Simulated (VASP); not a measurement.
Set up this calculation in VASP 6.6.1, as the native input.

* Task: single point
* Functional: PBE
* Potentials or basis: VASP PAW PBE potentials, release 64 (Pd, Pt, Se)
* Cutoff: 500 eV
* k mesh: 4 × 4 × 3
* Occupations: gaussian, width 0.15 eV
* Spin: no spin polarisation
* Dipole correction: no
* Further INCAR settings: ALGO = Normal; EDIFF = 1e-06; NBANDS = 24

The structure of PdPtSe2 lies in POSCAR:

```
PdPtSe2
1.0
    3.1184687622      0.0000000000      0.0000000000
    0.0000000000      3.1184687622      0.0000000000
    0.0000000000      0.0000000000      8.1367196414
Pd Pt Se
1 1 2
Direct
    0.5000000000      0.5000000000      0.0000000000
    0.0000000000      0.0000000000      0.5000000000
    0.5000000000      0.5000000000      0.2967116684
    0.5000000000      0.5000000000      0.7032883316
```

The cell was generated, and may not be a known phase.

The input as run:

INCAR

```
SYSTEM = PdPtSe2
PREC = Accurate
ENCUT = 500
EDIFF = 1E-6
ISMEAR = 0
SIGMA = 0.15
LREAL = .False.
LASPH = .True.
NELM = 120
ALGO = Normal
ISIF = 2
LWAVE = .False.
LCHARG = .True.
GGA = PE
LELF = .True.
LVHAR = .True.
NBANDS = 24
GGA_COMPAT = .False.
```

KPOINTS

```
regular mesh
0
Gamma
  4 4 3
  0 0 0
```

Potentials or basis: VASP PAW PBE potentials, release 64 (Pd, Pt, Se).

Run with:

```bash
$ cat potpaw_PBE.64/Pd/POTCAR potpaw_PBE.64/Pt/POTCAR potpaw_PBE.64/Se/POTCAR > POTCAR
$ mpirun -np 1 vasp_std > vasp.out
```

Results of the run:

```
Pressure               : -0.5 GPa
Band gap on the k mesh : zero (bands 16 and 17 overlap by 1.37 eV)
```

Caveat: the k points lie up to 0.50 Å⁻¹ apart, too coarse for converged energies and pressures of a metal; spin-orbit coupling is left out, which moves the levels of the heavy elements.

It took 40 s on 1 thread of Intel Xeon 8481C, on a shared host, peak memory 0.19 GiB.
